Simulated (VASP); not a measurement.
# Ag (Fm-3m) in VASP: a series of runs

Ag is run at these levels: PBE+D3(BJ); tasks: single point.

All numbers are computed with VASP 6.6.1; they aren't measurements. Logs are shortened: lines on timing, memory, paths and dates and some standing lists are left out, and cuts for length are marked.

**1. The cell of the first run**

The structure is cubic, space group Fm-3m (No. 225). The conventional cell has a = 4.897 Å, b = 4.897 Å, c = 4.897 Å, α = 90.00°, β = 90.00°, γ = 90.00°. Ag (site symmetry m-3m) has 12 Ag at 3.46 Å within 4.6 Å.

**2. Single point, PBE+D3(BJ)**

INCAR

```
  PREC = Accurate
  ENCUT = 500
  EDIFF = 1E-6
  ISMEAR = 0
  SIGMA = 0.1
  LREAL = False
  LASPH = True
  NELM = 120
  ALGO = Normal
  ISIF = 2
  LWAVE = False
  LCHARG = True
  GGA = PE
  IVDW = 12
  LELF = True
  LVHAR = True
  NBANDS = 12
  GGA_COMPAT = False
```

KPOINTS

```
regular mesh
0
Gamma
  6 6 6
```

POSCAR

```
Ag
1.0
    0.0000000000      2.4482740324      2.4482740324
    2.4482740324      0.0000000000      2.4482740324
    2.4482740324      2.4482740324      0.0000000000
Ag
1
Direct
    0.0000000000      0.0000000000      0.0000000000
```

Potentials or basis: VASP PAW PBE potentials, release 64 (Ag).

Started as:

```
cat potpaw_PBE.64/Ag/POTCAR > POTCAR
mpirun -np 1 vasp_std > vasp.out
```

OUTCAR:

```text
PREC = Accurate
   ENCUT = 500
   EDIFF = 1E-6
   ISMEAR = 0
   LREAL = False
   LASPH = True
   NELM = 120
   ISIF = 2
   GGA = PE
   IVDW = 12
 IVDW          = 12

 ion  position               nearest neighbor table
   1  0.000  0.000  0.000-

  LATTYP: Found a face centered cubic cell.
 ALAT       =     4.8965480648

  Lattice vectors:

 A1 = (   0.0000000000,   2.4482740324,   2.4482740324)
 A2 = (   2.4482740324,   0.0000000000,   2.4482740324)
 A3 = (   2.4482740324,   2.4482740324,   0.0000000000)

Analysis of symmetry for initial positions (statically):
=====================================================================
 Subroutine PRICEL returns:
 Original cell was already a primitive cell.

 Routine SETGRP: Setting up the symmetry group for a
 face centered cubic supercell.

 Subroutine GETGRP returns: Found 48 space group operations
 (whereof 48 operations were pure point group operations)
 out of a pool of 48 trial point group operations.

The static configuration has the point symmetry O_h .

Analysis of symmetry for dynamics (positions and initial velocities):
=====================================================================
 Subroutine PRICEL returns:
 Original cell was already a primitive cell.

 Routine SETGRP: Setting up the symmetry group for a
 face centered cubic supercell.

 Subroutine GETGRP returns: Found 48 space group operations
 (whereof 48 operations were pure point group operations)
 out of a pool of 48 trial point group operations.

The dynamic configuration has the point symmetry O_h .

 Subroutine INISYM returns: Found 48 space group operations
 (whereof 48 operations are pure point group operations),
 and found     1 'primitive' translations

----------------------------------------------------------------------------------------

                                     Primitive cell

  volume of cell :      29.3501

  direct lattice vectors                    reciprocal lattice vectors
     0.000000000  2.448274032  2.448274032    -0.204225505  0.204225505  0.204225505
     2.448274032  0.000000000  2.448274032     0.204225505 -0.204225505  0.204225505
     2.448274032  2.448274032  0.000000000     0.204225505  0.204225505 -0.204225505

  length of vectors
     3.462382341  3.462382341  3.462382341     0.353728950  0.353728950  0.353728950

  position of ions in fractional coordinates (direct lattice)
     0.000000000  0.000000000  0.000000000

  ion indices of the primitive-cell ions
   primitive index   ion index
                 1           1

----------------------------------------------------------------------------------------

 KPOINTS: regular mesh

Automatic generation of k-mesh.
 Grid dimensions read from file:
 generate k-points for:    6    6    6

 Generating k-lattice:

  Cartesian coordinates                     Fractional coordinates (reciprocal lattice)
    -0.034037584  0.034037584  0.034037584     0.166666667  0.000000000  0.000000000
     0.034037584 -0.034037584  0.034037584     0.000000000  0.166666667  0.000000000
     0.034037584  0.034037584 -0.034037584     0.000000000  0.000000000  0.166666667

  Length of vectors
     0.058954825  0.058954825  0.058954825

  Shift w.r.t. Gamma in fractional coordinates (k-lattice)
     0.000000000  0.000000000  0.000000000

 Subroutine IBZKPT returns following result:
 ===========================================

 Found     16 irreducible k-points:

 Following reciprocal coordinates:
            Coordinates               Weight
  0.000000  0.000000  0.000000      1.000000
  0.166667  0.000000  0.000000      8.000000
  0.333333  0.000000  0.000000      8.000000
  0.500000  0.000000  0.000000      4.000000
  0.166667  0.166667  0.000000      6.000000
  0.333333  0.166667  0.000000     24.000000
[... 8 lines left out ...]
 -0.333333  0.333333  0.166667     24.000000
 -0.333333  0.500000  0.166667     12.000000
   k-points           NKPTS =     16   k-points in BZ     NKDIM =     16   number of bands    NBANDS=     12
   number of dos      NEDOS =    301   number of ions     NIONS =      1
   total plane-waves  NPLWV =  21952
   dimension x,y,z NGX =    28 NGY =   28 NGZ =   28
   dimension x,y,z NGXF=    56 NGYF=   56 NGZF=   56
   ions per type =               1
   NGX,Y,Z   is equivalent  to a cutoff of  13.44, 13.44, 13.44 a.u.
   NGXF,Y,Z  is equivalent  to a cutoff of  26.89, 26.89, 26.89 a.u.
 SYSTEM =  unknown system
   PREC   = accura    normal or accurate (medium, high low for compatibility)
   ISTART =      0    job   : 0-new  1-cont  2-samecut
   ICHARG =      2    charge: 1-file 2-atom 10-const
   ISPIN  =      1    spin polarized calculation?
   LNONCOLLINEAR =      F non collinear calculations
   LSORBIT =      F    spin-orbit coupling
   LASPH  =      T    aspherical Exc in radial PAW
   ENCUT  =  500.0 eV  36.75 Ry    6.06 a.u.   6.31  6.31  6.31*2*pi/ulx,y,z
   NELM   =    120;   NELMIN=  2; NELMDL= -5     # of ELM steps
   EDIFF  = 0.1E-05   stopping-criterion for ELM
   LREAL  =      F    real-space projection
   EDIFFG = 0.1E-04   stopping-criterion for IOM
   NSW    =      0    number of steps for IOM
   IBRION =     -1    ionic relax: 0-MD 1-quasi-New 2-CG
   NFREE  =      0    steps in history (QN), initial steepest desc. (CG)
   ISIF   =      2    stress and relaxation
   ISYM   =      2    0-nonsym 1-usesym 2-fastsym
   POTIM  = 0.5000    time-step for ionic-motion
   TEBEG  =    0.0;   TEEND  =   0.0 temperature during run
   PSTRESS=    0.0 pullay stress
   NELECT =      11.0000    total number of electrons
   NUPDOWN=      -1.0000    fix difference up-down
   EMIN   =  10.00;   EMAX   =-10.00  energy-range for DOS
   EFERMI =   0.00;   METHOD = LEGACY
   ISMEAR =     0;   SIGMA  =   0.10  broadening in eV -4-tet -1-fermi 0-gaus
   EFERMI_NEDOS =   21; number of points for ismear=-14 and -15
   IALGO  =     38    algorithm
   IMIX   =      4    mixing-type and parameters
     AMIX     =   0.40;   BMIX     =  1.00
     AMIX_MAG =   1.60;   BMIX_MAG =  1.00
  volume/ion in A,a.u.               =      29.35       198.06
  Fermi-wavevector in a.u.,A,eV,Ry     =   1.180327  2.230495 18.955256  1.393172
  Thomas-Fermi vector in A             =   2.316621
   LORBIT       =      0    0 simple, 1 ext, 2 COOP (PROOUT), +10 PAW based schemes
   GGA     = PE    functional components
   LHFCALC =     F    Hartree Fock is set to
   AEXX    =    0.0000 exact exchange contribution
   IVDW    =    12    specifies the selected vdW correction
   LEPSILON=     F    determine dielectric tensor
   LRPA    =     F    only Hartree local field effects (RPA)
 non-spin polarized calculation
 Gauss-broadening in eV      SIGMA  =   0.10
  energy-cutoff  :      500.00
  volume of cell :       29.35
 maximum number of plane-waves:       754
 NGX is ok and might be reduce to    28
   NGX = 13   NGY = 13   NGZ = 13

 number of electron      11.0000002 magnetization

 Free energy of the ion-electron system (eV)
  ---------------------------------------------------
  ext. energy  EPLUGINS =         0.00000000
  ---------------------------------------------------
  free energy    TOTEN  =        -2.01784781 eV

  energy without entropy =       -2.01331452  energy(sigma->0) =       -2.01558116

 E-fermi :   2.6073     XC(G=0):  -9.2764

 val. band max:        2.5496699473   @ k =   0.5000   0.3333   0.1667
 cond. band min:       3.3600192458   @ k =   0.5000   0.1667   0.0000
 fundamental gap:      0.8103492986
 Fermi energy:         2.6072533988

 k-point     1 :       0.0000    0.0000    0.0000
  band No.  band energies     occupation
      1      -1.7832      2.00000
      2      -0.7122      2.00000
      3      -0.7122      2.00000
      4      -0.7122      2.00000
      5      -0.3361      2.00000
      6      -0.3361      2.00000
      7      16.9403      0.00000
      8      17.3970      0.00000
      9      17.3970      0.00000
     10      17.3970      0.00000
     11      20.8177      0.00000
     12      20.8177      0.00000

 k-point     2 :       0.1667    0.0000    0.0000
  band No.  band energies     occupation
      1      -1.2925      2.00000
      2      -0.6781      2.00000
      3      -0.6434      2.00000
      4      -0.6434      2.00000
      5      -0.3390      2.00000
      6      -0.3390      2.00000
      7      13.0610      0.00000
      8      16.8041      0.00000
      9      16.8041      0.00000
     10      17.0450      0.00000
     11      20.4281      0.00000
     12      21.3693      0.00000

 k-point     3 :       0.3333    0.0000    0.0000
  band No.  band energies     occupation
      1      -1.1776      2.00000
      2      -0.6640      2.00000
      3      -0.6640      2.00000
      4      -0.1691      2.00000
      5      -0.1691      2.00000
      6       0.8771      2.00000
      7       8.0891      0.00000
      8      15.8838      0.00000
      9      15.8838      0.00000
     10      16.5602      0.00000
     11      19.7682      0.00000
     12      19.7682      0.00000
[... 166 lines left out ...]
 k-point    15 :      -0.3333    0.3333    0.1667
  band No.  band energies     occupation
      1      -0.8978      2.00000
      2      -0.8705      2.00000
      3      -0.6068      2.00000
      4      -0.3504      2.00000
      5      -0.0448      2.00000
      6       5.2408      0.00000
      7       5.7296      0.00000
      8       9.6006      0.00000
      9      10.6744      0.00000
     10      17.8630      0.00000
     11      19.9953      0.00000
     12      22.9035      0.00000

 k-point    16 :      -0.3333    0.5000    0.1667
  band No.  band energies     occupation
      1      -1.0538      2.00000
      2      -1.0247      2.00000
      3      -0.4089      2.00000
      4      -0.2206      2.00000
      5       0.0407      2.00000
      6       6.0273      0.00000
      7       6.5208      0.00000
      8       8.6737      0.00000
      9       9.1434      0.00000
     10      17.8820      0.00000
     11      17.9446      0.00000
     12      22.9767      0.00000

------------------------ aborting loop because EDIFF is reached ----------------------------------------

 Edisp (eV)   -0.34210

 E8    (eV) :    -0.1510

  FORCE on cell =-STRESS in cart. coord.  units (eV):
  Direction    XX          YY          ZZ          XY          YZ          ZX
  --------------------------------------------------------------------------------------
  -------------------------------------------------------------------------------------
  Total      -2.23566    -2.23566    -2.23566    -0.00000     0.00000    -0.00000
  in kB    -122.04098  -122.04098  -122.04098    -0.00000     0.00000    -0.00000
  external pressure =     -122.04 kB  Pullay stress =        0.00 kB

 VOLUME and BASIS-vectors are now :
 -----------------------------------------------------------------------------
  energy-cutoff  :      500.00
  volume of cell :       29.35
      direct lattice vectors                 reciprocal lattice vectors
     0.000000000  2.448274032  2.448274032    -0.204225505  0.204225505  0.204225505
     2.448274032  0.000000000  2.448274032     0.204225505 -0.204225505  0.204225505
     2.448274032  2.448274032  0.000000000     0.204225505  0.204225505 -0.204225505

 POSITION                                       TOTAL-FORCE (eV/Angst)
 -----------------------------------------------------------------------------------
      0.00000      0.00000      0.00000         0.000000      0.000000      0.000000
 -----------------------------------------------------------------------------------
    total drift:                               -0.000000     -0.000000      0.000000

  FREE ENERGIE OF THE ION-ELECTRON SYSTEM (eV)
  ---------------------------------------------------
  free  energy   TOTEN  =        -2.3599449981 eV

  energy  without entropy=       -2.3554117053  energy(sigma->0) =       -2.35767835
```

Run time: 6.3 s. Hardware: 1 thread of AMD EPYC 7R13 (Zen 3), shared host; peak memory 0.13 GiB.

What came out:

| Item | Value |
| --- | --- |
| Free energy | -2.3599 eV |
| Pressure | -12.2 GPa |
| Band gap on the k mesh | zero (an odd number of electrons rules out a gap without spin polarisation) |
| Dispersion energy per atom | -0.342 eV |

Caveat: the k points lie up to 0.37 Å⁻¹ apart, too coarse for converged energies and pressures of a metal.

**3. Single point, PBE+D3(BJ)**

This run uses another cell than the first one, of 17.01 Å³/atom.

INCAR

```
SYSTEM = Ag
  PREC = Accurate
  ENCUT = 500
  EDIFF = 1E-6
  ISMEAR = 0
  SIGMA = 0.1
  LREAL = .False.
  LASPH = .True.
  NELM = 120
  ALGO = Normal
  ISIF = 2
  LWAVE = .False.
  LCHARG = .False.
  GGA = PE
  IVDW = 12
  NBANDS = 12
  GGA_COMPAT = .False.
```

KPOINTS

```
Automatic mesh
0
Gamma
  8 8 8
  0 0 0
```

POSCAR

```
Ag
1.0
    0.0000000000      2.0410449134      2.0410449134
    2.0410449134      0.0000000000      2.0410449134
    2.0410449134      2.0410449134      0.0000000000
Ag
1
Direct
    0.0000000000      0.0000000000      0.0000000000
```

Potentials or basis: VASP PAW PBE potentials, release 64 (Ag).

Started as:

```
cat potpaw_PBE.64/Ag/POTCAR > POTCAR
mpirun -np 1 vasp_std > vasp.out
```

It took 6.1 s on 1 thread of AMD EPYC 7R13 (Zen 3), shared host; peak memory 0.12 GiB.

It converged, with:

* Free energy: -3.2672 eV
* Pressure: -0.3 GPa
* Band gap on the k mesh: zero (an odd number of electrons rules out a gap without spin polarisation)
* Dispersion energy per atom: -0.591 eV

Levels at points of the mesh, in eV from the Fermi level:
| k point | band 2 | band 3 | band 4 | band 5 | band 6 | band 7 | band 8 | band 9 | band 10 | band 11 |
| --- | --- | --- | --- | --- | --- | --- | --- | --- | --- | --- |
| (0.00, 0.00, 0.00) | -4.62 | -4.62 | -4.62 | -3.58 | -3.58 | 16.22 | 19.82 | 19.82 | 19.82 | 24.63 |
| (0.50, 0.00, 0.00) | -4.64 | -4.64 | -2.78 | -2.78 | -0.22 | 3.81 | 15.45 | 18.09 | 18.09 | 23.09 |
| (0.50, 0.50, 0.00) | -6.12 | -2.81 | -2.57 | -2.57 | 1.79 | 6.96 | 10.87 | 10.87 | 17.41 | 17.48 |

The gap in the log of VASP goes by the Fermi energy; the results here count the filled bands.